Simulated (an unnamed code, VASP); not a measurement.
Nb: VASP beside the unnamed code

INCAR

```
SYSTEM = Nb
ALGO     = Normal         ! electronic algorithm
EDIFF    = 1E-6           ! SCF threshold, eV
ENCUT    = 520            ! plane-wave cutoff, eV
GGA      = PE             ! functional
ISIF     = 2              ! what is computed and relaxed
ISMEAR   = -1             ! smearing method
ISPIN    = 2              ! spin polarisation
LASPH    = .TRUE.         ! aspherical terms in the spheres
LCHARG   = .FALSE.        ! write CHGCAR
LMAXMIX  = 4              ! l up to which the mixer works
LORBIT   = 11             ! projections on sites
LREAL    = .FALSE.        ! projectors in reciprocal space
LWAVE    = .FALSE.        ! write WAVECAR
MAGMOM   = 1 1 1          ! initial moments
NBANDS   = 30             ! bands
NELM     = 150            ! most SCF steps
PREC     = Accurate       ! precision mode
SIGMA    = 0.05           ! smearing width, eV
```

KPOINTS

```
k-points
0
G
  10 10 15
  0 0 0
```

POSCAR

```
Nb
1.0
    4.8799018063      0.0000000000      0.0000000000
   -2.4399509032      4.2261189323      0.0000000000
    0.0000000000      0.0000000000      2.6867380190
Nb
3
Direct
    0.0000000000      0.0000000000      0.0000000000
    0.3333333333      0.6666666667      0.5000000000
    0.6666666667      0.3333333333      0.5000000000
```

Input for the unnamed code:

```yaml
crystal:
  lattice:
    - [4.8799019681, 0.0, 0.0]
    - [-2.439950984, 4.2261190723, 0.0]
    - [0.0, 0.0, 2.6867378017]
  atoms:
    - { symbol: Nb, position: [1.0, 1.0, 1.0], spin: 1.0 }
    - { symbol: Nb, position: [0.3333333333, 0.6666666667, 0.5], spin: 1.0 }
    - { symbol: Nb, position: [0.6666666667, 0.3333333333, 0.5], spin: 1.0 }
hamiltonian:
  xc: pbe
  pseudopotentials:
    kind: paw
    paw:
      Nb: "pseudopotentials/Nb.paw"
basis:
  ecutwfc: 420
  fft_grid_basis: typed
kpoints:
  mp_grid: { grid: [10, 10, 15], shift: [0, 0, 0] }
magnetization:
  spin_polarized: true
scf:
  occupations: { method: fermi_dirac, width: 0.05 }
```

Alike in both runs: task single point; functional PBE; k mesh 10 × 10 × 15; occupations fermi-dirac, width 0.05 eV; collinear spin.

|  | VASP | unnamed code |
| --- | --- | --- |
| version | VASP 6.6.1 | unnamed code |
| potentials or method | VASP PAW PBE potentials, release 64 (Nb_sv) | plane waves (420 eV) with PAW, scalar-relativistic |
| plane-wave cutoff (eV) | 520 | 420 |
| valence electrons in the cell | 39 | 39 |

|  | VASP | unnamed code | unnamed code less VASP |
| --- | --- | --- | --- |
| net moment per atom (μB) | 0.00 | 0.00 | 0.000 |

The unnamed code's warnings: seeded moment not kept.

How long it took:

- unnamed code: 12 s of wall time on 2 threads of an Arm Neoverse V1, started by `dft run input.yaml --threads 2 --pin off --max-ram 6144MiB --backend cpu --events-out ev --progress --plain --runs-dir out`.

Each run was timed once on a host shared with other jobs, which can slow it. A time includes anything else that the run computed. The unnamed code was a development build.
